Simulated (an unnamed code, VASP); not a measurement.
**One calculation of Ba, two programs**

Contents of INCAR:

```
SYSTEM = Ba
PREC     = Accurate       ! precision mode
ENCUT    = 520            ! plane-wave cutoff, eV
EDIFF    = 1E-6           ! SCF threshold, eV
ISMEAR   = -1             ! smearing method
SIGMA    = 0.1            ! smearing width, eV
LREAL    = .FALSE.        ! projectors in reciprocal space
LASPH    = .TRUE.         ! aspherical terms in the spheres
NELM     = 100            ! most SCF steps
ALGO     = Normal         ! electronic algorithm
ISIF     = 2              ! what is computed and relaxed
LWAVE    = .FALSE.        ! write WAVECAR
LCHARG   = .FALSE.        ! write CHGCAR
GGA      = RE             ! functional
NBANDS   = 17             ! bands
```

File KPOINTS:

```
Automatic mesh
0
G
  9 9 5
  0 0 0
```

The input POSCAR:

```
Ba
1.0
    4.6858915296      0.0000000000      0.0000000000
   -2.3429457648      4.0581011040      0.0000000000
    0.0000000000      0.0000000000      7.6874622955
Ba
2
Direct
    0.3333333333      0.6666666667      0.2500000000
    0.6666666667      0.3333333333      0.7500000000
```

Input for the unnamed code:

```yaml
crystal:
  lattice:
    - [4.6858915296, 0.0, 0.0]
    - [-2.3429457648, 4.058101104, 0.0]
    - [0.0, 0.0, 7.6874622955]
  atoms:
    - { symbol: Ba, position: [0.3333333333, 0.6666666667, 0.25] }
    - { symbol: Ba, position: [0.6666666667, 0.3333333333, 0.75] }
hamiltonian:
  xc: revpbe
  pseudopotentials:
    kind: paw
    paw:
      Ba: "pseudopotentials/Ba.paw"
basis:
  ecutwfc: 420
  fft_grid_basis: typed
kpoints:
  mp_grid: { grid: [9, 9, 5], shift: [0, 0, 0] }
magnetization:
  spin_polarized: false
scf:
  occupations: { method: fermi_dirac, width: 0.1 }
  lower_state_search: "off"
output:
  stress: true
```

Alike in both runs: task single point; functional revPBE; k mesh 9 × 9 × 5; occupations fermi-dirac, width 0.1 eV; no spin polarisation.

|  | VASP | unnamed code |
| --- | --- | --- |
| version | VASP 6.6.1 | unnamed code |
| potentials or method | VASP PAW PBE potentials, release 64 (Ba_sv) | plane waves (420 eV) with PAW, scalar-relativistic |
| plane-wave cutoff (eV) | 520 | 420 |
| valence electrons in the cell | 20 | 20 |

```csv
,VASP,unnamed code,unnamed code less VASP
pressure (GPa),-0.5,-0.5,-0.02
```

VASP's potentials were made for PBE, not for revPBE.

Spin-orbit coupling is off throughout.
